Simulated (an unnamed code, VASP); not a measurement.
GaN: VASP beside the unnamed code

```
Ga N
1.0
     0.00000    2.24895    2.22646
     2.24895    0.00000    2.22646
     2.24895    2.24895    0.00000
Ga N
1 1
Direct
  0.00000 0.00000 0.00000
  0.25000 0.25000 0.25000
```

Change from the starting cell: uniaxial_z strain -1.0%.

Alike in both runs: task single point; functional HSE06; k mesh 6 × 6 × 6; no spin polarisation.

|  | VASP | unnamed code |
| --- | --- | --- |
| version | VASP 6.6.1 | unnamed code |
| potentials or method | VASP PAW PBE potentials, release 64 (Ga_d, N) | plane waves, PAW |
| plane-wave cutoff (eV) | 520 | 420 |
| occupations | gaussian, width 0.01 eV | fixed |
| valence electrons in the cell | 18 | 18 |

VASP gave:

| Quantity | Value |
| --- | --- |
| gap on the k mesh at the Fermi level (eV) | 3.07 |
| pressure (GPa) | 1.9 |
| traceless stress, the component that is largest in VASP (GPa) | 0.87 |

Q: What did the unnamed code give for the same quantities?

A: gap on the k mesh at the Fermi level (eV): 3.05; pressure (GPa): 2.0; traceless stress, the component that is largest in VASP (GPa): 0.87.

The unnamed code's warnings: stress exchange threshold loose, stress scf threshold loose.

Cost of the runs:

- unnamed code: 19 s of wall time on 1 NVIDIA H100 GPU, with 2 threads of an AMD EPYC 7R13 (Zen 3).

Each time is that of a single run on a shared host, so it is rough. A time includes anything else that the run computed. The unnamed code was a development build. These times show the scale of the cost.
